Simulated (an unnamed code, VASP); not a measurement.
# As in VASP and in the unnamed code

```xyz
3
Lattice="4.6939 0.0000 0.0000 -2.3470 4.0650 0.0000 0.0000 0.0000 2.8774" Properties=species:S:1:pos:R:3 pbc="T T T"
As    0.0000    0.0000    0.0000
As    0.0000    2.7100    1.4387
As    2.3470    1.3550    1.4387
```

Alike in both runs: task relaxation of cell and atoms; functional LDA; k mesh 8 × 8 × 11; occupations fermi-dirac, width 0.1 eV; no spin polarisation.

```csv
,VASP,unnamed code
version,VASP 6.6.1,unnamed code
potentials or method,"VASP PAW LDA potentials, release 64 (As), cutoff 600 eV","plane waves (420 eV) with PAW, scalar-relativistic"
valence electrons in the cell,15,45
```

|  | VASP | unnamed code | unnamed code less VASP |
| --- | --- | --- | --- |
| relaxed volume (Å³/atom) | 18.08 | 18.03 | -0.058 |
| relaxed cell length with the largest relative difference (Å) | 2.769 | 2.765 | -0.0031 |

LDA's correlation is that of Perdew and Zunger in VASP and of Perdew and Wang (1992) in the unnamed code. VASP's potentials hold 15 valence electrons a cell and the unnamed code's 45, so a difference there can come from the potentials and not from the codes.

Run times:

- unnamed code: 11 s of wall time on 2 threads of an Intel Xeon Platinum 8488C (Sapphire Rapids).

Each time is that of a single run on a host shared with other jobs, which can slow it. The unnamed code's time covers its whole relaxation, of 6 steps. The unnamed code was a development build. These times show the scale of the cost.
